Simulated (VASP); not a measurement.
A run of VASP 6.6.1:

Contents of INCAR:

```
ALGO = Normal ; EDIFF = 1E-6
ENCUT = 500 ; GGA = PS
GGA_COMPAT = False ; ISIF = 2
ISMEAR = -4 ; LASPH = True
LCHARG = False ; LREAL = False
LWAVE = False ; NBANDS = 27
NELM = 120 ; PREC = Accurate
SIGMA = 0.05
```

The input KPOINTS:

```
k-points
0
Gamma
  6 6 4
```

Contents of POSCAR:

```
CaHBr
1.0
    3.8030021154      0.0000374309     -0.0018824264
    0.0000350099      3.8010224380      0.0003510745
   -0.0052251235      0.0009095199      7.9310658728
Ca H Br
2 2 2
Direct
    0.0003040348      0.4999538225      0.1609496683
    0.4996910975      0.0000511664      0.8390464306
   -0.0000307263      0.0000093523     -0.0000380659
    0.5000214158      0.4999940400      0.0000360642
   -0.0004874856      0.5000749629      0.6750687095
    0.5005016638     -0.0000833443      0.3249371932
```

Potentials or basis: VASP PAW PBE potentials, release 64 (Ca_sv, H, Br).

The run is started by

```sh
$ cat potpaw_PBE.64/Ca_sv/POTCAR potpaw_PBE.64/H/POTCAR potpaw_PBE.64/Br/POTCAR > POTCAR
$ mpirun -np 1 vasp_std > vasp.out
```

Hardware: 1 thread of Intel(R) Xeon(R) Platinum 8488C (Sapphire Rapids), on a shared host.

**Question.** How long does it take, and how much memory?

**Answer.** It took 2.1 min on 1 thread of Intel(R) Xeon(R) Platinum 8488C (Sapphire Rapids) (shared host), peak memory 0.34 GiB. Counts: scf iterations 14, k points 76.
